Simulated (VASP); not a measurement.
# Cr: single point with BLYP

Cr:

```
Cr
1.0
     4.23246    0.00000    0.00000
    -2.11623    3.66542    0.00000
     0.00000    0.00000    2.27523
Cr
3
Direct
  0.00000 0.00000 0.00000
  0.33333 0.66667 0.50000
  0.66667 0.33333 0.50000
```

This isn't the form of Cr at room conditions, which is bcc.

```
Program                : VASP 6.6.1
Task                   : single point
Functional             : BLYP
Potentials or basis    : VASP PAW PBE potentials, release 64 (Cr_pv)
Cutoff                 : 520 eV
k mesh                 : 10 × 10 × 15
Occupations            : fermi-dirac, width 0.1 eV
Spin                   : no spin polarisation
Dipole correction      : no
Further INCAR settings : ALGO = Normal; EDIFF = 1e-06; NBANDS = 25
```

| Item | Value |
| --- | --- |
| Pressure | 9.6 GPa |
| Band gap on the k mesh | zero (bands 18 and 19 overlap by 1.04 eV) |

Stress tensor (GPa, compression positive):
```
 9.01  0.00  0.00
 0.00  9.01  0.00
 0.00  0.00 10.88
```

Levels at points of the mesh, in eV from the Fermi level:
| k point | band 14 | band 15 | band 16 | band 17 | band 18 | band 19 | band 20 | band 21 | band 22 | band 23 |
| --- | --- | --- | --- | --- | --- | --- | --- | --- | --- | --- |
| (0.00, 0.00, 0.00) | -2.08 | -2.01 | -2.01 | -1.93 | -0.38 | -0.38 | 1.35 | 1.35 | 1.41 | 1.41 |
| (0.50, 0.00, 0.00) | -2.49 | -1.98 | -1.87 | -1.64 | 0.66 | 0.80 | 1.31 | 1.48 | 1.55 | 1.73 |

Wall time 58 s on 1 thread of Intel(R) Xeon(R) 6975P-C (Granite Rapids) (shared host), peak memory 0.18 GiB.

Caveat: the cell stands under pressure; the PAW data sets were made with another functional, which shifts forces and pressure a little; the run has no spin polarisation. Spin polarisation is off, so any magnetic state and its effect on volume and gap are missing.
